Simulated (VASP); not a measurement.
A run of VASP 6.6.1:

INCAR

```
ALGO = Normal
EDIFF = 1E-6
ENCUT = 500
GGA = PE
GGA_COMPAT = False
ISIF = 2
ISMEAR = 0
ISPIN = 2
LASPH = True
LCHARG = False
LMAXMIX = 6
LORBIT = 11
LREAL = False
LWAVE = False
MAGMOM = 0.05 0 0
NBANDS = 24
NELM = 200
PREC = Accurate
SIGMA = 0.05
```

Contents of KPOINTS:

```
k-points
0
Gamma
  12 12 4
```

File POSCAR:

```
PaCl2
1.0
    3.4316328577      0.0000000000      0.0000000000
   -1.7158164288      2.9718812312      0.0000000000
    0.0000000000      0.0000000000     12.6823341908
Pa Cl
1 2
Direct
    0.0000000000      0.0000000000      0.0000000000
    0.3333333333      0.6666666667      0.1565837847
    0.6666666667      0.3333333333      0.8434162153
```

Potentials or basis: VASP PAW PBE potentials, release 64 (Pa, Cl).

Launch:

```sh
$ cat potpaw_PBE.64/Pa/POTCAR potpaw_PBE.64/Cl/POTCAR > POTCAR
$ mpirun -np 1 vasp_std > vasp.out
```

Hardware: 1 thread of Intel Xeon 8259CL, on a shared host.

Estimate the wall time of this run.

Run time: 21 min on 1 thread of Intel Xeon 8259CL, on a shared host, peak memory 0.55 GiB. Counts: scf iterations 21, k points 69.
